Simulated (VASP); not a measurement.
Set up this calculation in VASP 6.6.1, as the native input.

```
Task                   : single point
Functional             : PBE
Potentials or basis    : VASP PAW PBE potentials, release 64 (Al, H)
Cutoff                 : 500 eV
k mesh                 : 5 × 5 × 4
Occupations            : gaussian, width 0.2 eV
Spin                   : no spin polarisation
Dipole correction      : no
Further INCAR settings : ALGO = Normal; EDIFF = 1e-06; NBANDS = 14
```

The structure of Al3H2 lies in POSCAR:

```
Al3H2
1.0
    4.1218733766     -2.0304575000      1.1799002180
    4.1218733766      2.0304575000      1.1799002180
    0.0541141593      0.0000000000      4.0042724186
Al H
3 2
Direct
    0.8439835719      0.8439835719      0.2368880441
    0.1560164281      0.1560164281      0.7631119559
    0.5000000000      0.5000000000      0.5000000000
    0.0000000000      0.5000000000      0.0000000000
    0.5000000000      0.0000000000      0.0000000000
```

The cell was generated, and may not be a known phase.

These files were run (other wordings do the same):

INCAR

```
SYSTEM = Al3H2
  PREC = Accurate
  ENCUT = 500
  EDIFF = 1E-6
  ISMEAR = 0
  SIGMA = 0.2
  LREAL = .False.
  LASPH = .True.
  NELM = 120
  ALGO = Normal
  ISIF = 2
  LWAVE = .False.
  LCHARG = .False.
  GGA = PE
  NBANDS = 14
  GGA_COMPAT = .False.
```

KPOINTS

```
Automatic mesh
0
Gamma
  5 5 4
  0 0 0
```

Potentials or basis: VASP PAW PBE potentials, release 64 (Al, H).

Run with:

```sh
$ cat potpaw_PBE.64/Al/POTCAR potpaw_PBE.64/H/POTCAR > POTCAR
$ mpirun -np 1 vasp_std > vasp.out
```

Results of the run:

```yaml
Pressure: -0.3 GPa
Largest_force: 0.023 eV/Å
Band_gap_on_the_k_mesh: zero (an odd number of electrons rules out a gap without spin polarisation)
```

Caveat: the k points lie up to 0.41 Å⁻¹ apart, too coarse for converged energies and pressures of a metal.

It took 34 s on 1 thread of Intel(R) Xeon(R) Processor (Emerald Rapids) (shared host), peak memory 0.19 GiB.
